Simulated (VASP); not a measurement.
Wanted: the native input for a VASP 6.6.1 run.

```
Task                   : single point
Functional             : PBE
Potentials or basis    : VASP PAW PBE potentials, release 64 (Ru_pv)
Cutoff                 : 500 eV
k mesh                 : 24 × 24 × 12
Occupations            : gaussian, width 0.15 eV
Spin                   : no spin polarisation
Dipole correction      : no
Further INCAR settings : ALGO = Normal; EDIFF = 1e-06; NBANDS = 21
```

The structure of Ru lies in POSCAR:

```
Ru
1.0
    2.7869733142      0.0000000000      0.0000000000
   -1.3934866571      2.4135896898      0.0000000000
    0.0000000000      0.0000000000      4.4103570000
Ru
2
Direct
    0.3333333333      0.6666666667      0.2500000000
    0.6666666667      0.3333333333      0.7500000000
```

This cell differs from its parent crystal: strain +0.030 along x and y, +0.030 along z.

These files were run (other wordings do the same):

INCAR

```
SYSTEM = Ru
PREC = Accurate
ENCUT = 500
EDIFF = 1E-6
ISMEAR = 0
SIGMA = 0.15
LREAL = .False.
LASPH = .True.
NELM = 120
ALGO = Normal
ISIF = 2
LWAVE = .False.
LCHARG = .True.
GGA = PE
LELF = .True.
LVHAR = .True.
NBANDS = 21
GGA_COMPAT = .False.
```

KPOINTS

```
Automatic mesh
0
Gamma
  24 24 12
  0 0 0
```

Potentials or basis: VASP PAW PBE potentials, release 64 (Ru_pv).

The run is started by

```bash
$ cat potpaw_PBE.64/Ru_pv/POTCAR > POTCAR
$ mpirun -np 1 vasp_std > vasp.out
```

It gave:

```
Pressure               : -19.5 GPa
Band gap on the k mesh : zero (bands 14 and 15 overlap by 2.75 eV)
```

Caveat: the cell differs from its parent crystal (strain +0.030 along x and y, +0.030 along z); the cell stands under tension.

Run time: 4.8 min on 1 thread of Intel Xeon 8481C (shared host), peak memory 0.29 GiB.
